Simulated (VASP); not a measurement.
# CO2: single point with PBE+D3(BJ)

Crystal: CO2.

```
C O
1.0
     4.42669    0.00000    0.00000
     0.00000    4.42669    0.00000
     0.00000    0.00000    4.80898
C O
2 4
Direct
  0.50000 0.50000 0.50000
  0.00000 0.00000 0.00000
  0.31325 0.68675 0.50000
  0.68675 0.31325 0.50000
  0.18675 0.18675 0.00000
  0.81325 0.81325 0.00000
```

```yaml
Program: VASP 6.6.1
Task: single point
Functional: PBE
Dispersion: D3(BJ)
Potentials_or_basis: VASP PAW PBE potentials, release 64 (C, O)
Cutoff: 520 eV
k_mesh: 6 × 6 × 6
Occupations: gaussian, width 0.02 eV
Spin: no spin polarisation
```

* Pressure: 1.4 GPa
* Largest force: 0.632 eV/Å
* Band gap on the k mesh: 6.53 eV (least direct gap 6.87 eV)
* Dispersion energy per atom: -0.065 eV

Forces on the atoms (eV/Å):
```
C    0.000  0.000  0.000
C    0.000  0.000  0.000
O   -0.447  0.447  0.000
O    0.447 -0.447  0.000
O    0.447  0.447  0.000
O   -0.447 -0.447  0.000
```

Stress tensor (GPa, compression positive):
```
 2.27  0.00  0.00
 0.00  2.27  0.00
 0.00  0.00 -0.26
```

Levels at points of the mesh, in eV from the valence-band top:
| k point | band 12 | band 13 | band 14 | band 15 | band 16 | band 17 | band 18 | band 19 | band 20 | band 21 |
| --- | --- | --- | --- | --- | --- | --- | --- | --- | --- | --- |
| (0.00, 0.00, 0.00) | -3.47 | -1.05 | -0.36 | -0.34 | -0.34 | 6.53 | 7.70 | 8.09 | 8.09 | 8.97 |
| (0.50, 0.00, 0.00) | -3.73 | -0.38 | -0.38 | -0.36 | -0.36 | 8.18 | 8.18 | 8.28 | 8.28 | 9.05 |
| (0.50, 0.50, 0.00) | -3.74 | -0.48 | -0.48 | 0.00 | 0.00 | 8.30 | 8.30 | 8.36 | 8.36 | 9.61 |
| (0.00, 0.00, 0.50) | -3.74 | -0.71 | -0.71 | -0.35 | -0.35 | 7.94 | 7.94 | 8.18 | 8.18 | 8.71 |
| (0.50, 0.00, 0.50) | -3.50 | -0.65 | -0.65 | -0.18 | -0.18 | 8.06 | 8.06 | 8.49 | 8.49 | 9.62 |
| (0.50, 0.50, 0.50) | -3.76 | -0.39 | -0.39 | 0.00 | 0.00 | 7.85 | 7.85 | 8.37 | 8.37 | 11.00 |

Run time: 120 s on 1 thread of Intel Xeon 8259CL, on a shared host, peak memory 0.24 GiB.

A k mesh can miss the band edges.
